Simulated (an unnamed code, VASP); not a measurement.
## B2Ir2Rh: VASP beside the unnamed code

```xyz
5
Lattice="0.0000 2.9428 0.0000 2.9428 0.0000 0.0000 1.4714 1.4714 -6.2673" Properties=species:S:1:pos:R:3 pbc="T T T"
Ir    1.4714    1.4714   -1.5860
Ir    2.9428    2.9428   -4.6813
B     1.4714    2.9428   -3.1336
B     2.9428    1.4714   -3.1336
Rh    0.0000    0.0000    0.0000
```

Alike in both runs: task relaxation of cell and atoms; functional r2SCAN; k mesh 6 × 6 × 6; no spin polarisation.

|  | VASP | unnamed code |
| --- | --- | --- |
| version | VASP 6.6.1 | unnamed code |
| potentials or method | VASP PAW PBE potentials, release 64 (Ir, B, Rh_pv), cutoff 600 eV | PAW plane waves |
| occupations | methfessel-paxton of order 1, width 0.1901 eV | cold, width 0.1901 eV |
| valence electrons in the cell | 39 | 57 |

VASP gave:

- gap on the k mesh at the Fermi level, each at its own relaxed structure (eV): none
- relaxed volume (Å³/atom): 11.35
- relaxed cell length with the largest relative difference (Å): 7.386

**Question.** Which values does the unnamed code return?

**Answer.** gap on the k mesh at the Fermi level, each at its own relaxed structure (eV): none; relaxed volume (Å³/atom): 11.28; relaxed cell length with the largest relative difference (Å): 7.371.

VASP's potentials were made for PBE, not for r2SCAN. A gap of «none» marks a metal or a gap that the smearing closes. VASP's potentials hold 39 valence electrons a cell and the unnamed code's 57, so a difference there can come from the potentials and not from the codes. The unnamed code's warnings: structure snapped to symmetry.

The k mesh is coarse, so the values compare programs but aren't converged. Spin-orbit coupling is off throughout.
